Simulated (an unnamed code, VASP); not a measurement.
Cd in VASP and in the unnamed code

File INCAR:

```
SYSTEM = Cd
  ALGO = Normal
  EDIFF = 1E-7
  ENCUT = 520
  GGA = PE
  ISIF = 2
  ISMEAR = -1
  LASPH = .True.
  LCHARG = .True.
  LELF = .True.
  LREAL = .False.
  LVHAR = .True.
  LWAVE = .False.
  NBANDS = 19
  NELM = 80
  PREC = Accurate
  SIGMA = 0.05
```

Contents of KPOINTS:

```
k-points
0
Gamma
  14 14 7
  0 0 0
```

File POSCAR:

```
Cd
1.0
    2.9386125390      0.0000000000      0.0000000000
   -1.4693062694      2.5449131106      0.0000000000
    0.0000000000      0.0000000000      5.5417265038
Cd
2
Direct
    0.3333333333      0.6666666667      0.2500000000
    0.6666666667      0.3333333333      0.7500000000
```

Input for the unnamed code:

```yaml
crystal:
  lattice:
    - [2.938612539, 0.0, 0.0]
    - [-1.4693062694, 2.5449131106, 0.0]
    - [0.0, 0.0, 5.5417265038]
  atoms:
    - { symbol: Cd, position: [0.3333333333, 0.6666666667, 0.25] }
    - { symbol: Cd, position: [0.6666666667, 0.3333333333, 0.75] }
kpoints:
  mp_grid: { grid: [14, 14, 7] }
  band_path:
    path:
      - [0.0, 0.0, 0.0]
      - [0.5, 0.0, 0.0]
      - [0.3333333333, 0.3333333333, 0.0]
      - [0.0, 0.0, 0.0]
      - [0.0, 0.0, 0.5]
      - [0.5, 0.0, 0.5]
      - [0.3333333333, 0.3333333333, 0.5]
      - [0.0, 0.0, 0.5]
      - [0.5, 0.0, 0.5]
    npoints: 5
scf:
  occupations: { method: fermi_dirac, width: 0.05 }
hamiltonian:
  xc: pbe
  pseudopotentials: { kind: all_electron, lapw: { basis_error: 0.00025 } }
output:
  forces: true
  stress: true
  eigenvalues: true
```

Change from the starting cell: volume scaled by 0.96.

Alike in both runs: task single point; functional PBE; k mesh 14 × 14 × 7; occupations fermi-dirac, width 0.05 eV; no spin polarisation.

|  | VASP | unnamed code |
| --- | --- | --- |
| version | VASP 6.6.1 | unnamed code |
| potentials or method | VASP PAW PBE potentials, release 64 (Cd), cutoff 520 eV | all-electron LAPW, scalar-relativistic |

```csv
,VASP,unnamed code,unnamed code less VASP
pressure (GPa),6.3,5.8,-0.42
"traceless stress, the component that is largest in VASP (GPa)",-1.94,-1.77,+0.180
```

The unnamed code ran all-electron here, and VASP with PAW potentials.

How long it took:

- unnamed code: 32 s of wall time on 1 thread of an Arm Neoverse V1, started by `dft run input.yaml --threads 1 --pin off --max-ram 3072MiB --backend cpu --events-out ev --progress --plain --runs-dir out`.

Each run was timed once on a host shared with other jobs, which can slow it. A time includes anything else that the run computed. The unnamed code was a development build. These times show the scale of the cost.
